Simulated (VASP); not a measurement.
Wanted: the native input for a VASP 6.6.1 run.

| Property | Result |
| --- | --- |
| Task | single point |
| Functional | PBE |
| Dispersion | D3(BJ) |
| Potentials or basis | VASP PAW PBE potentials, release 64 (Ta_pv, N, H) |
| Cutoff | 520 eV |
| k mesh | 3 × 3 × 1 |
| Occupations | gaussian, width 0.1 eV |
| Spin | no spin polarisation |
| Dipole correction | yes |
| Further INCAR settings | LREAL = Auto; ALGO = Normal; EDIFF = 1e-06; NBANDS = 140; NELMDL = -8 |

The structure of Ta6H7N8 lies in POSCAR:

```
Ta6H7N8
1.0
    6.2014901195      0.0000000000      0.0000000000
    0.0000000000      6.2014901195      0.0000000000
    0.0000000000      0.0000000000     26.0575371149
Ta N H
12 16 14
Direct
    0.5000000000      0.5000000000      0.3070128986
    0.5000000000      0.0000000000      0.3070128986
    0.0000000000      0.5000000000      0.3070128986
    0.0000000000      0.0000000000      0.3070128986
    0.7500000000      0.7500000000      0.3911558416
    0.7500000000      0.2500000000      0.3911558416
    0.2500000000      0.7500000000      0.3911558416
    0.2500000000      0.2500000000      0.3911558416
   -0.0001695946      0.0001663407      0.4794777940
   -0.0000811555      0.4998816743      0.4794690899
    0.5001161297      0.0000783391      0.4794693719
    0.5002469526      0.4997522272      0.4793689894
    0.2500000000      0.2500000000      0.3070128986
    0.2500000000      0.7500000000      0.3070128986
    0.7500000000      0.2500000000      0.3070128986
    0.7500000000      0.7500000000      0.3070128986
    0.5000000000      0.5000000000      0.3911558416
    0.5000000000      0.0000000000      0.3911558416
    0.0000000000      0.5000000000      0.3911558416
    0.0000000000      0.0000000000      0.3911558416
    0.7500355264      0.7499790698      0.4957942944
    0.7500172984      0.2499802148      0.4959582519
    0.2499879233      0.7500106469      0.4956204864
    0.2500177510      0.2499621754      0.4957933619
    0.0000077683     -0.0000160074      0.5590581952
    0.0003561293      0.5006326857      0.5590137214
    0.4993611066     -0.0003714995      0.5590127580
    0.5002724474      0.4997470192      0.5588030982
    0.9052918191      0.0946324403      0.5817093116
    0.9062104151      0.5961254323      0.5816026867
    0.4036895096      0.0935915830      0.5816025232
    0.4045153981      0.5954635037      0.5809273799
    0.0949638509      0.9052379151      0.5816361318
    0.0891230255      0.4001485484      0.5816367680
    0.5999828900      0.9109963694      0.5816352989
    0.5944561448      0.4057524273      0.5817236634
    0.7493560851      0.7492735893      0.5352398767
    0.7497304814      0.2502591668      0.5354003664
    0.2499532550      0.7500612679      0.5350690534
    0.2507209848      0.2506374010      0.5352389281
    0.4050475274      0.5948520760      0.6674658561
    0.4004012140      0.5994945768      0.6962750862
```

These files were run (other wordings do the same):

INCAR

```
PREC = Accurate
ENCUT = 520
EDIFF = 1E-6
ISMEAR = 0
SIGMA = 0.1
LREAL = Auto
LASPH = T
NELM = 120
ALGO = Normal
ISIF = 2
LWAVE = F
LCHARG = F
LDIPOL = T
IDIPOL = 3
DIPOL = 0.5 0.5 0.473
GGA = PE
IVDW = 12
NBANDS = 140
GGA_COMPAT = F
NELMDL = -8
```

KPOINTS

```
Automatic mesh
0
Gamma
  3 3 1
```

Potentials or basis: VASP PAW PBE potentials, release 64 (Ta_pv, N, H).

Launch:

```bash
$ cat potpaw_PBE.64/Ta_pv/POTCAR potpaw_PBE.64/N/POTCAR potpaw_PBE.64/H/POTCAR > POTCAR
$ mpirun -np 1 vasp_std > vasp.out
```

It gave:

The largest force is 1.512 eV/Å and the band gap on the k mesh is zero (bands 113 and 114 overlap by 0.29 eV). The dispersion energy per atom is -0.217 eV.

Caveat: spin-orbit coupling is left out, which moves the levels of the heavy elements.

It took 91 min on 1 thread of Intel Xeon 8259CL (shared host), peak memory 1.1 GiB.
